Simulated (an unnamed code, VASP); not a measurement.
**Two plane-wave programs on Si9O16**

```
CELL_PARAMETERS angstrom
-4.17970 -4.17970 0.00000
4.17970 -4.17970 0.00000
0.00000 0.00000 5.33380
ATOMIC_POSITIONS crystal
Si 0.50624 0.52414 0.99453
Si 0.01690 0.50936 0.24867
Si 0.52405 0.51362 0.49367
Si 0.01586 0.50590 0.71609
Si 0.90659 0.86860 0.97865
Si 0.50910 0.00236 0.27060
Si 0.00333 0.02174 0.48289
Si 0.48177 0.04261 0.75308
Si 0.16813 0.10398 0.97097
O 0.20368 0.51662 0.98484
O 0.03063 0.22153 0.23920
O 0.82788 0.54510 0.98232
O 0.95963 0.79929 0.27471
O 0.21852 0.52516 0.48379
O 0.00843 0.22624 0.71735
O 0.81857 0.48096 0.48138
O 0.97661 0.79174 0.69063
O 0.67173 0.01395 0.99875
O 0.55474 0.69232 0.25739
O 0.30027 0.90263 0.11909
O 0.50285 0.31467 0.23434
O 0.69819 0.03382 0.50300
O 0.51260 0.71773 0.74425
O 0.30617 0.02002 0.50448
O 0.53044 0.33938 0.74416
```

Alike in both runs: functional LDA; k mesh 2 × 2 × 2; occupations fermi-dirac, width 0.05 eV; no spin polarisation.

The unnamed code relaxed the structure, and its values are those at the end. VASP's run is a single point on that final structure, the one shown.

|  | VASP | unnamed code |
| --- | --- | --- |
| version | VASP 6.6.1 | unnamed code |
| potentials or method | VASP PAW LDA potentials, release 64 (Si, O), cutoff 520 eV | scalar-relativistic, plane waves, PAW |
| valence electrons in the cell | 132 | 132 |

```csv
,VASP,unnamed code,unnamed code less VASP
rms of the force components (eV/Å),0.035,0.006,-0.0295
```

LDA's correlation is that of Perdew and Zunger in VASP and of Perdew and Wang (1992) in the unnamed code.

The k mesh is coarse, so the values compare programs but aren't converged.

Run times:

- unnamed code: 150 s of wall time on 1 thread of an Arm Neoverse V2, started by `dft run input.yaml --threads 1 --pin off --max-ram 3072MiB --backend cpu --events-out ev --progress --plain --runs-dir out`.

Each run was timed once on a host shared with other jobs, which can slow it. The unnamed code's time covers its whole relaxation, of 27 steps. The unnamed code was a development build. These times show the scale of the cost.
